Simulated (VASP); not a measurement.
# C in VASP: single point with PBE+D3(BJ)

Aim: the single point of C with PBE+D3(BJ).

Program: VASP 6.6.1. These are calculated values, not measurements. Logs are shortened: lines on timing, memory, paths and dates and some standing lists are left out, and cuts for length are marked.

**1. The cell of the first run**

The cell holds a slab with vacuum, 4 atoms: a = 2.466 Å, b = 2.466 Å, c = 17.500 Å, α = 90.00°, β = 90.00°, γ = 120.00°.

**2. Single point, PBE+D3(BJ)**

INCAR reads:

```
  PREC = Accurate
  ENCUT = 520
  EDIFF = 1E-6
  ISMEAR = 0
  SIGMA = 0.1
  LREAL = False
  LASPH = True
  NELM = 120
  ALGO = Normal
  ISIF = 2
  LWAVE = False
  LCHARG = False
  LDIPOL = True
  IDIPOL = 3
  DIPOL = 0.5 0.5 0.359
  GGA = PE
  IVDW = 12
  NBANDS = 16
  GGA_COMPAT = False
  NELMDL = -8
```

KPOINTS reads:

```
Automatic mesh
0
Gamma
  15 15 1
```

POSCAR reads:

```
C
1.0
    2.4657189597      0.0000000000      0.0000000000
   -1.2328594799      2.1353752577      0.0000000000
    0.0000000000      0.0000000000     17.5000000000
C
4
Direct
    0.3333333333      0.6666666667      0.2571428571
    0.6666666667      0.3333333333      0.2571428571
    0.5000000000      1.3333333333      0.4605714286
    0.8333333333      1.0000000000      0.4605714286
```

Potentials or basis: VASP PAW PBE potentials, release 64 (C).

Started as:

```sh
$ cat potpaw_PBE.64/C/POTCAR > POTCAR
$ mpirun -np 1 vasp_std > vasp.out
```

OUTCAR:

```text
PREC = Accurate
   ENCUT = 520
   EDIFF = 1E-6
   ISMEAR = 0
   LREAL = False
   LASPH = True
   NELM = 120
   ISIF = 2
   GGA = PE
   IVDW = 12
   NELMDL = -8
 IVDW          = 12

 ion  position               nearest neighbor table
   1  0.333  0.667  0.257-   2 1.42   2 1.42   2 1.42
   2  0.667  0.333  0.257-   1 1.42   1 1.42   1 1.42
   3  0.500  0.333  0.461-   4 1.42   4 1.42   4 1.42
   4  0.833  0.000  0.461-   3 1.42   3 1.42   3 1.42

  LATTYP: Found a hexagonal cell.
 ALAT       =     2.4657189597
 C/A-ratio  =     7.0973214247

  Lattice vectors:

 A1 = (   2.4657189597,   0.0000000000,   0.0000000000)
 A2 = (  -1.2328594799,   2.1353752577,   0.0000000000)
 A3 = (   0.0000000000,   0.0000000000,  17.5000000000)

Analysis of symmetry for initial positions (statically):
=====================================================================
 Subroutine PRICEL returns:
 Original cell was already a primitive cell.

 Routine SETGRP: Setting up the symmetry group for a
 hexagonal supercell.

 Subroutine GETGRP returns: Found  2 space group operations
 (whereof  1 operations were pure point group operations)
 out of a pool of 24 trial point group operations.

The static configuration has the point symmetry C_1 .
 The point group associated with its full space group is S_2 .

Analysis of symmetry for dynamics (positions and initial velocities):
=====================================================================
 Subroutine PRICEL returns:
 Original cell was already a primitive cell.

 Routine SETGRP: Setting up the symmetry group for a
 hexagonal supercell.

 Subroutine GETGRP returns: Found  2 space group operations
 (whereof  1 operations were pure point group operations)
 out of a pool of 24 trial point group operations.

The dynamic configuration has the point symmetry C_1 .
 The point group associated with its full space group is S_2 .

 Subroutine INISYM returns: Found  2 space group operations
 (whereof  1 operations are pure point group operations),
 and found     1 'primitive' translations

----------------------------------------------------------------------------------------

                                     Primitive cell

  volume of cell :      92.1416

  direct lattice vectors                    reciprocal lattice vectors
     2.465718960  0.000000000  0.000000000     0.405561224  0.234150882  0.000000000
    -1.232859480  2.135375258  0.000000000     0.000000000  0.468301764  0.000000000
     0.000000000  0.000000000 17.500000000     0.000000000  0.000000000  0.057142857

  length of vectors
     2.465718960  2.465718960 17.500000000     0.468301764  0.468301764  0.057142857

  position of ions in fractional coordinates (direct lattice)
     0.333333333  0.666666667  0.257142857
     0.666666667  0.333333333  0.257142857
     0.500000000  0.333333333  0.460571429
     0.833333333  0.000000000  0.460571429

  ion indices of the primitive-cell ions
   primitive index   ion index
                 1           1
                 2           2
                 3           3
                 4           4

----------------------------------------------------------------------------------------

 KPOINTS: Automatic mesh

Automatic generation of k-mesh.
 Grid dimensions read from file:
 generate k-points for:   15   15    1

 Generating k-lattice:

  Cartesian coordinates                     Fractional coordinates (reciprocal lattice)
     0.027037415  0.015610059  0.000000000     0.066666667  0.000000000  0.000000000
     0.000000000  0.031220118  0.000000000     0.000000000  0.066666667  0.000000000
     0.000000000  0.000000000  0.057142857     0.000000000  0.000000000  1.000000000

  Length of vectors
     0.031220118  0.031220118  0.057142857

  Shift w.r.t. Gamma in fractional coordinates (k-lattice)
     0.000000000  0.000000000  0.000000000

 Subroutine IBZKPT returns following result:
 ===========================================

 Found    113 irreducible k-points:

 Following reciprocal coordinates:
            Coordinates               Weight
  0.000000  0.000000  0.000000      1.000000
  0.066667 -0.000000  0.000000      2.000000
  0.000000  0.066667  0.000000      2.000000
 -0.066667  0.066667  0.000000      2.000000
  0.133333 -0.000000  0.000000      2.000000
  0.000000  0.133333  0.000000      2.000000
[... 16 lines left out ...]
  0.066667  0.066667  0.000000      2.000000
 -0.066667  0.133333  0.000000      2.000000
 [... further k-points ...]
   k-points           NKPTS =    113   k-points in BZ     NKDIM =    113   number of bands    NBANDS=     16
   number of dos      NEDOS =    301   number of ions     NIONS =      4
   total plane-waves  NPLWV =  45360
   dimension x,y,z NGX =    18 NGY =   18 NGZ =  140
   dimension x,y,z NGXF=    36 NGYF=   36 NGZF=  280
   ions per type =               4
   NGX,Y,Z   is equivalent  to a cutoff of  12.14, 12.14, 13.30 a.u.
   NGXF,Y,Z  is equivalent  to a cutoff of  24.27, 24.27, 26.60 a.u.
 SYSTEM =  unknown system
   PREC   = accura    normal or accurate (medium, high low for compatibility)
   ISTART =      0    job   : 0-new  1-cont  2-samecut
   ICHARG =      2    charge: 1-file 2-atom 10-const
   ISPIN  =      1    spin polarized calculation?
   LNONCOLLINEAR =      F non collinear calculations
   LSORBIT =      F    spin-orbit coupling
   LASPH  =      T    aspherical Exc in radial PAW
   ENCUT  =  520.0 eV  38.22 Ry    6.18 a.u.   4.58  4.58 32.54*2*pi/ulx,y,z
   NELM   =    120;   NELMIN=  2; NELMDL= -8     # of ELM steps
   EDIFF  = 0.1E-05   stopping-criterion for ELM
   LREAL  =      F    real-space projection
   EDIFFG = 0.1E-04   stopping-criterion for IOM
   NSW    =      0    number of steps for IOM
   IBRION =     -1    ionic relax: 0-MD 1-quasi-New 2-CG
   NFREE  =      0    steps in history (QN), initial steepest desc. (CG)
   ISIF   =      2    stress and relaxation
   ISYM   =      2    0-nonsym 1-usesym 2-fastsym
   POTIM  = 0.5000    time-step for ionic-motion
   TEBEG  =    0.0;   TEEND  =   0.0 temperature during run
   PSTRESS=    0.0 pullay stress
   NELECT =      16.0000    total number of electrons
   NUPDOWN=      -1.0000    fix difference up-down
   EMIN   =  10.00;   EMAX   =-10.00  energy-range for DOS
   EFERMI =   0.00;   METHOD = LEGACY
   ISMEAR =     0;   SIGMA  =   0.10  broadening in eV -4-tet -1-fermi 0-gaus
   EFERMI_NEDOS =   21; number of points for ismear=-14 and -15
   IALGO  =     38    algorithm
   IMIX   =      4    mixing-type and parameters
     AMIX     =   0.40;   BMIX     =  1.00
     AMIX_MAG =   1.60;   BMIX_MAG =  1.00
  volume/ion in A,a.u.               =      23.04       155.45
  Fermi-wavevector in a.u.,A,eV,Ry     =   0.913334  1.725951 11.349690  0.834179
  Thomas-Fermi vector in A             =   2.037833
   LORBIT       =      0    0 simple, 1 ext, 2 COOP (PROOUT), +10 PAW based schemes
   GGA     = PE    functional components
   LHFCALC =     F    Hartree Fock is set to
   AEXX    =    0.0000 exact exchange contribution
   IVDW    =    12    specifies the selected vdW correction
   LEPSILON=     F    determine dielectric tensor
   LRPA    =     F    only Hartree local field effects (RPA)
 non-spin polarized calculation
 Gauss-broadening in eV      SIGMA  =   0.10
  energy-cutoff  :      520.00
  volume of cell :       92.14
 maximum number of plane-waves:      2521
   NGX =  9   NGY =  9   NGZ = 65

 dipolmoment           0.000000      0.000000      0.000148 electrons x Angstroem

 number of electron      15.9999998 magnetization

 dipolmoment           0.000000      0.000000     -0.000005 electrons x Angstroem

 Free energy of the ion-electron system (eV)
  ---------------------------------------------------
  ext. energy  EPLUGINS =         0.00000000
  ---------------------------------------------------
  free energy    TOTEN  =       -36.88784386 eV

  energy without entropy =      -36.88729210  energy(sigma->0) =      -36.88756798

 E-fermi :  -0.8279     XC(G=0):  -4.4743

 val. band max:       -0.9057678397   @ k =   0.3333   0.3333   0.0000
 cond. band min:      -0.7501592869   @ k =   0.3333   0.3333   0.0000
 fundamental gap:      0.1556085528
 Fermi energy:        -0.8279191216

 k-point     1 :       0.0000    0.0000    0.0000
  band No.  band energies     occupation
      1     -20.3902      2.00000
      2     -20.2967      2.00000
      3      -8.7921      2.00000
      4      -8.0763      2.00000
      5      -3.8657      2.00000
      6      -3.8627      2.00000
[... 8 lines left out ...]
     15       7.4893      0.00000
     16       7.4924      0.00000

 k-point     2 :       0.0667   -0.0000    0.0000
  band No.  band energies     occupation
      1     -20.2848      2.00000
      2     -20.1919      2.00000
      3      -8.6653      2.00000
      4      -7.9525      2.00000
      5      -4.2895      2.00000
      6      -4.2835      2.00000
[... 8 lines left out ...]
     15       7.5491      0.00000
     16       7.9304      0.00000

 k-point     3 :       0.0000    0.0667    0.0000
  band No.  band energies     occupation
      1     -20.2848      2.00000
      2     -20.1920      2.00000
      3      -8.6652      2.00000
      4      -7.9525      2.00000
      5      -4.2903      2.00000
      6      -4.2826      2.00000
[... 8 lines left out ...]
     15       7.5537      0.00000
     16       7.9380      0.00000
[... 362 lines left out ...]
 k-point    23 :       0.0667    0.0667    0.0000
  band No.  band energies     occupation
      1     -20.0744      2.00000
      2     -19.9829      2.00000
      3      -8.4125      2.00000
      4      -7.7061      2.00000
      5      -5.0110      2.00000
      6      -5.0110      2.00000
[... 8 lines left out ...]
     15       7.7311      0.00000
     16       8.7174      0.00000

 k-point    24 :      -0.0667    0.1333    0.0000
  band No.  band energies     occupation
      1     -20.0744      2.00000
      2     -19.9829      2.00000
      3      -8.4123      2.00000
      4      -7.7063      2.00000
      5      -5.0173      2.00000
      6      -5.0042      2.00000
[... 8 lines left out ...]
     15       7.7441      0.00000
     16       8.7178      0.00000

 [... further k-points ...]

------------------------ aborting loop because EDIFF is reached ----------------------------------------

 vacuum level on the upper side and lower side of the slab       (xc-potential included)        -0.277        -0.281

 Edisp (eV)   -0.46039

 E8    (eV) :    -0.1368

  FORCE on cell =-STRESS in cart. coord.  units (eV):
  Direction    XX          YY          ZZ          XY          YZ          ZX
  --------------------------------------------------------------------------------------
  -------------------------------------------------------------------------------------
  Total       0.12460     0.12847    -0.14035    -0.01183    -0.00848     0.01513
  in kB       2.16664     2.23388    -2.44036    -0.20566    -0.14744     0.26306
  external pressure =        0.65 kB  Pullay stress =        0.00 kB

 VOLUME and BASIS-vectors are now :
 -----------------------------------------------------------------------------
  energy-cutoff  :      520.00
  volume of cell :       92.14
      direct lattice vectors                 reciprocal lattice vectors
     2.465718960  0.000000000  0.000000000     0.405561224  0.234150882  0.000000000
    -1.232859480  2.135375258  0.000000000     0.000000000  0.468301764  0.000000000
     0.000000000  0.000000000 17.500000000     0.000000000  0.000000000  0.057142857

 POSITION                                       TOTAL-FORCE (eV/Angst)
 -----------------------------------------------------------------------------------
     -0.00000      1.42358      4.50000        -0.001493      0.001540      0.012457
      1.23286      0.71179      4.50000        -0.002754      0.000840      0.019989
      0.82191      0.71179      8.06000         0.002754     -0.000840     -0.019989
      2.05477      0.00000      8.06000         0.001493     -0.001540     -0.012457
 -----------------------------------------------------------------------------------
    total drift:                               -0.000000      0.000000     -0.000147

  FREE ENERGIE OF THE ION-ELECTRON SYSTEM (eV)
  ---------------------------------------------------
  free  energy   TOTEN  =       -37.3482356986 eV

  energy  without entropy=      -37.3476839319  energy(sigma->0) =      -37.34795982

 vacuum level on the upper side and lower side of the slab         3.264         3.262
```

It took 3.2 min on 1 thread of Intel Xeon (Emerald Rapids), shared host; peak memory 0.28 GiB.

Results:

* Free energy: -37.3482 eV
* Largest force: 0.020 eV/Å
* Dispersion energy per atom: -0.115 eV

Forces on the atoms (eV/Å):
```
C   -0.001  0.002  0.012
C   -0.003  0.001  0.020
C    0.003 -0.001 -0.020
C    0.001 -0.002 -0.012
```
